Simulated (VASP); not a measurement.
# Ta (Fd-3m) in VASP: a series of runs, part 2 of 2

VASP 6.6.1. The steps go on from the part before.

**4. Single point, r2SCAN**

This run uses another cell than the first one, of 27.71 Å³/atom.

The input, POSCAR:

```
Ta
1.0
    0.0000000000      3.0260504255      3.0260504255
    3.0260504255      0.0000000000      3.0260504255
    3.0260504255      3.0260504255      0.0000000000
Ta
2
Direct
    1.0000000000      1.0000000000      1.0000000000
    0.2500000000      0.2500000000      0.2500000000
```

The input, INCAR.step1:

```
SYSTEM = Ta
PREC = Accurate
ENCUT = 550
ISMEAR = -1
SIGMA = 0.05
LREAL = .False.
LASPH = .True.
NELM = 120
NBANDS = 18
GGA = PE
ALGO = Normal
EDIFF = 1E-5
LWAVE = .True.
LCHARG = .False.
GGA_COMPAT = .False.
```

The input, INCAR.step2:

```
SYSTEM = Ta
PREC = Accurate
ENCUT = 550
EDIFF = 1E-6
ISMEAR = -1
SIGMA = 0.05
LREAL = .False.
LASPH = .True.
NELM = 120
ALGO = Normal
ISIF = 2
LWAVE = .False.
LCHARG = .True.
METAGGA = R2SCAN
LMIXTAU = .True.
LELF = .True.
LVHAR = .True.
NBANDS = 18
ISTART = 1
GGA_COMPAT = .False.
```

The input, KPOINTS:

```
regular mesh
0
Gamma
  6 6 6
  0 0 0
```

Potentials or basis: VASP PAW PBE potentials, release 64 (Ta_pv).

Launch:

```sh
$ cat potpaw_PBE.64/Ta_pv/POTCAR > POTCAR
$ cp INCAR.step1 INCAR
$ mpirun -np 1 vasp_std > vasp.out
$ cp INCAR.step2 INCAR
$ mpirun -np 1 vasp_std > vasp.out
```

OUTCAR:

```text
SYSTEM = Ta
   PREC = Accurate
   ENCUT = 550
   EDIFF = 1E-6
   ISMEAR = -1
   LREAL = .False.
   LASPH = .True.
   NELM = 120
   ISIF = 2
   METAGGA = R2SCAN
   ISTART = 1

 ion  position               nearest neighbor table
   1  0.000  0.000  0.000-   2 2.62   2 2.62   2 2.62   2 2.62
   2  0.250  0.250  0.250-   1 2.62   1 2.62   1 2.62   1 2.62

  LATTYP: Found a face centered cubic cell.
 ALAT       =     6.0521008510

  Lattice vectors:

[... 513 lines left out ...]

------------------------ aborting loop because EDIFF is reached ----------------------------------------

  FORCE on cell =-STRESS in cart. coord.  units (eV):
  Direction    XX          YY          ZZ          XY          YZ          ZX
  --------------------------------------------------------------------------------------
  -------------------------------------------------------------------------------------
  Total        0.1097417      0.1097417      0.1097417     -0.0000000      0.0000000      0.0000000
  in kB        3.1726614      3.1726614      3.1726614     -0.0000000      0.0000000      0.0000000
  external PRESSURE =       3.1726614 kB  Pullay stress =       0.0000000 kB

 VOLUME and BASIS-vectors are now :
 -----------------------------------------------------------------------------
  energy-cutoff  :      550.00
  volume of cell :       55.42
      direct lattice vectors                 reciprocal lattice vectors
     0.000000000  3.026050425  3.026050425    -0.165231880  0.165231880  0.165231880
     3.026050425  0.000000000  3.026050425     0.165231880 -0.165231880  0.165231880
     3.026050425  3.026050425  0.000000000     0.165231880  0.165231880 -0.165231880

 POSITION                                       TOTAL-FORCE (eV/Angst)
 -----------------------------------------------------------------------------------
      0.00000      0.00000      0.00000         0.000000      0.000000      0.000000
      1.51303      1.51303      1.51303        -0.000000     -0.000000     -0.000000
 -----------------------------------------------------------------------------------
    total drift:                                0.000000      0.000000      0.000000

  FREE ENERGIE OF THE ION-ELECTRON SYSTEM (eV)
  ---------------------------------------------------
  free  energy   TOTEN  =       -90.9582506806 eV

  energy  without entropy=      -90.9240669006  energy(sigma->0) =      -90.94115879
```

OSZICAR.step1:

```text
N       E                     dE             d eps       ncg     rms          rms(c)
DAV:   1     0.172732598912E+03    0.17273E+03   -0.12407E+04   576   0.121E+03
DAV:   2    -0.137343412974E+02   -0.18647E+03   -0.18349E+03   722   0.334E+02
DAV:   3    -0.181184396430E+02   -0.43841E+01   -0.43156E+01   700   0.486E+01
DAV:   4    -0.181687727482E+02   -0.50333E-01   -0.50190E-01   712   0.546E+00
DAV:   5    -0.181693616002E+02   -0.58885E-03   -0.58867E-03   704   0.538E-01    0.124E+01
DAV:   6    -0.179144584511E+02    0.25490E+00   -0.45662E-01   748   0.475E+00    0.652E+00
DAV:   7    -0.178657456558E+02    0.48713E-01   -0.16766E-01   736   0.323E+00    0.123E+00
DAV:   8    -0.178615627272E+02    0.41829E-02   -0.18894E-02   660   0.788E-01    0.104E-01
DAV:   9    -0.178616090544E+02   -0.46327E-04   -0.63376E-04   636   0.167E-01    0.583E-02
DAV:  10    -0.178616194371E+02   -0.10383E-04   -0.68893E-05   706   0.591E-02    0.491E-03
DAV:  11    -0.178616190212E+02    0.41593E-06   -0.18177E-06   344   0.891E-03
   1 F= -.17861619E+02 E0= -.17844550E+02  d E =-.341380E-01
```

Run time: 65 s. Hardware: 1 thread of Intel Xeon 8481C, shared host; peak memory 0.21 GiB.

What came out:

```
Free energy            : -90.9583 eV
Pressure               : 0.3 GPa
Band gap on the k mesh : zero (bands 11 and 12 overlap by 0.69 eV)
```

Levels at points of the mesh, in eV from the Fermi level:
| k point | band 8 | band 9 | band 10 | band 11 | band 12 | band 13 | band 14 | band 15 |
| --- | --- | --- | --- | --- | --- | --- | --- | --- |
| (0.00, 0.00, 0.00) | -0.97 | -0.97 | -0.34 | -0.34 | -0.34 | 2.20 | 2.20 | 2.20 |
| (0.50, 0.00, 0.00) | -1.21 | -0.85 | -0.85 | -0.38 | -0.38 | -0.12 | 3.45 | 3.45 |
| (0.50, 0.50, 0.00) | -2.02 | -1.04 | -1.04 | -0.26 | -0.26 | 2.03 | 2.03 | 4.52 |

Caveat: the PAW data sets were made with another functional, which shifts forces and pressure a little; spin-orbit coupling is left out, which moves the levels of the heavy elements.

**5. Single point, r2SCAN**

This run uses another cell than the first one, of 27.71 Å³/atom.

POSCAR is that of step 4.

The input, INCAR.step1:

```
  PREC = Accurate
  ENCUT = 550
  ISMEAR = -1
  SIGMA = 0.05
  LREAL = F
  LASPH = T
  NELM = 120
  NBANDS = 18
  GGA = PE
  ALGO = Normal
  EDIFF = 1E-5
  LWAVE = T
  LCHARG = F
  GGA_COMPAT = F
```

The input, INCAR.step2:

```
  PREC = Accurate
  ENCUT = 550
  EDIFF = 1E-6
  ISMEAR = -1
  SIGMA = 0.05
  LREAL = F
  LASPH = T
  NELM = 120
  ALGO = Normal
  ISIF = 2
  LWAVE = F
  LCHARG = F
  METAGGA = R2SCAN
  LMIXTAU = T
  NBANDS = 18
  ISTART = 1
  GGA_COMPAT = F
```

The input, KPOINTS:

```
Automatic mesh
0
Gamma
  6 6 6
```

Launch:

```sh
$ cat potpaw_PBE.64/Ta_pv/POTCAR > POTCAR
$ cp INCAR.step1 INCAR
$ mpirun -np 1 vasp_std > vasp.out
$ cp INCAR.step2 INCAR
$ mpirun -np 1 vasp_std > vasp.out
```

Wall time 77 s (1 thread of Intel Xeon 8481C, shared host); peak memory 0.21 GiB.

It converged, with:

| Quantity | Value |
| --- | --- |
| Free energy | -90.9583 eV |
| Pressure | 0.3 GPa |
| Band gap on the k mesh | zero (bands 11 and 12 overlap by 0.69 eV) |

Levels at points of the mesh, in eV from the Fermi level:
```csv
k point,band 8,band 9,band 10,band 11,band 12,band 13,band 14,band 15
"(0.00, 0.00, 0.00)",-0.97,-0.97,-0.34,-0.34,-0.34,2.20,2.20,2.20
"(0.50, 0.00, 0.00)",-1.21,-0.85,-0.85,-0.38,-0.38,-0.12,3.45,3.45
"(0.50, 0.50, 0.00)",-2.02,-1.04,-1.04,-0.26,-0.26,2.03,2.03,4.52
```

Caveat: the PAW data sets were made with another functional, which shifts forces and pressure a little; spin-orbit coupling is left out, which moves the levels of the heavy elements.

**6. The runs side by side**

| task | cell | gap on the mesh (eV) | pressure (GPa) |
| --- | --- | --- | --- |
| relaxation of cell and atoms | relaxed from a = 4.286 Å, angles 60.0°, 2 atoms | none | 0.0 |
| single point | a = 4.294 Å, angles 60.0°, 2 atoms | none | -0.4 |
| single point | a = 4.279 Å, angles 60.0°, 2 atoms | none | 0.3 |

Alike in all rows: level r2SCAN; potentials or basis VASP PAW PBE potentials, release 64 (Ta_pv); no spin polarisation; k mesh 6 × 6 × 6; cutoff (eV) 550; smearing fermi-dirac 0.05 eV.

Caveats: the PAW data sets were made with another functional, which shifts forces and pressure a little; spin-orbit coupling is left out, which moves the levels of the heavy elements; the relaxation stopped at its first step, so nothing moved (at least some runs).

Absolute energies hang on the potentials; compare differences alone.
